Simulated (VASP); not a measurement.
A run of VASP 6.6.1:

INCAR

```
SYSTEM = Cd2Hg3O5
PREC = Accurate
ENCUT = 600
EDIFF = 1E-6
ISMEAR = 0
SIGMA = 0.1
LREAL = .False.
LASPH = .True.
NELM = 120
ALGO = Normal
ISIF = 2
LWAVE = .False.
LCHARG = .False.
GGA = PE
NBANDS = 56
GGA_COMPAT = .False.
```

The input KPOINTS:

```
Automatic mesh
0
Gamma
  6 6 4
  0 0 0
```

File POSCAR:

```
Cd2Hg3O5
1.0
    5.6828817205     -1.7061178357      0.0000000000
    5.6828817205      1.7061178357      0.0000000000
   -4.0462580290      0.0000000000      7.4110519074
Cd Hg O
2 3 5
Direct
    0.5989006472      0.5989006472      0.4024674644
    0.4010993528      0.4010993528      0.5975325356
    0.7971894633      0.7971894633      0.2024410822
    0.0000000000      0.0000000000      0.0000000000
    0.2028105367      0.2028105367      0.7975589178
    0.4045111876      0.4045111876      0.1074889914
    0.5954888124      0.5954888124      0.8925110086
    0.7994878855      0.7994878855      0.6872696326
    0.0000000000      0.0000000000      0.5000000000
    0.2005121145      0.2005121145      0.3127303674
```

Potentials or basis: VASP PAW PBE potentials, release 64 (Cd, Hg, O).

Command:

```bash
$ cat potpaw_PBE.64/Cd/POTCAR potpaw_PBE.64/Hg/POTCAR potpaw_PBE.64/O/POTCAR > POTCAR
$ mpirun -np 1 vasp_std > vasp.out
```

Hardware: 1 thread of Oxide Virtual Turin-like Processor (shared host).

**Question.** Estimate the wall time of this run.

**Answer.** Wall time 9.4 min on 1 thread of Oxide Virtual Turin-like Processor, with other jobs on the host, peak memory 0.62 GiB. Counts: scf iterations 16, k points 47.
